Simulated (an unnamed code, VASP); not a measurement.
## Ge: VASP beside the unnamed code

File INCAR:

```
PREC     = Accurate       # precision mode
ENCUT    = 500            # plane-wave cutoff, eV
EDIFF    = 1E-6           # SCF threshold, eV
ISMEAR   = 0              # smearing method
SIGMA    = 0.1            # smearing width, eV
LREAL    = F              # projectors in reciprocal space
LASPH    = T              # aspherical terms in the spheres
NELM     = 120            # most SCF steps
ALGO     = Normal         # electronic algorithm
ISIF     = 2              # what is computed and relaxed
LWAVE    = F              # write WAVECAR
LCHARG   = T              # write CHGCAR
GGA      = CA             # functional
LELF     = T              # ELF
LVHAR    = T            
NBANDS   = 21             # bands
GGA_COMPAT= F
```

KPOINTS

```
regular mesh
0
Gamma
  14 14 14
```

The input POSCAR:

```
Ge
1.0
    0.0000000000      2.8107737105      2.8107737105
    2.8107737105      0.0000000000      2.8107737105
    2.8107737105      2.8107737105      0.0000000000
Ge
2
Direct
    0.0000000000      0.0000000000      0.0000000000
    0.2500000000      0.2500000000      0.2500000000
```

Input for the unnamed code:

```yaml
crystal:
  lattice:
    - [0.0, 2.8107737105, 2.8107737105]
    - [2.8107737105, 0.0, 2.8107737105]
    - [2.8107737105, 2.8107737105, 0.0]
  atoms:
    - { symbol: Ge, position: [0.0, 0.0, 0.0] }
    - { symbol: Ge, position: [0.25, 0.25, 0.25] }
basis:
  ecutwfc: 420
kpoints:
  mp_grid: { grid: [14, 14, 14] }
  band_path:
    path:
      - [[0.0, 0.0, 0.0], [0.5, 0.0, 0.5], [0.625, 0.25, 0.625]]
      - [[0.375, 0.375, 0.75], [0.0, 0.0, 0.0], [0.5, 0.5, 0.5], [0.5, 0.25, 0.75], [0.5, 0.0, 0.5]]
    npoints: 10
hamiltonian:
  xc: lda
  pseudopotentials: { kind: paw, paw: { folder: soft_1 } }
scf:
  occupations: { method: gaussian, width: 0.1 }
  n_extra_bands: 7
output:
  forces: true
  stress: true
  eigenvalues: true
  dos: { projected: false, de: 0.02, nscf_kmesh: { grid: [21, 21, 21] } }
  write_density: true
  write_potential: true
  elf: true
  volumetric_format: npy
```

Alike in both runs: task single point; functional LDA; k mesh 14 × 14 × 14; occupations gaussian, width 0.1 eV; no spin polarisation.

|  | VASP | unnamed code |
| --- | --- | --- |
| version | VASP 6.6.1 | unnamed code |
| potentials or method | VASP PAW LDA potentials, release 64 (Ge_d), cutoff 500 eV | scalar-relativistic, plane waves, PAW |
| valence electrons in the cell | 28 | 28 |

|  | VASP | unnamed code | unnamed code less VASP |
| --- | --- | --- | --- |
| gap on the k mesh at the Fermi level (eV) | none | none | - |
| pressure (GPa) | 0.2 | 0.0 | -0.16 |

LDA's correlation is that of Perdew and Zunger in VASP and of Perdew and Wang (1992) in the unnamed code. A gap of «none» marks a metal or a gap that the smearing closes.

Time and hardware:

- unnamed code: 1.9 s of wall time on 4 threads of an Intel Xeon 6975P-C (Granite Rapids), started by `dft run input.yaml --threads 4 --pin off --max-ram 10240MiB --backend cpu --events-out ev --progress --plain --runs-dir out`.

Each time is that of a single run on a host shared with other jobs, which can slow it. A time includes anything else that the run computed. The unnamed code was a development build.
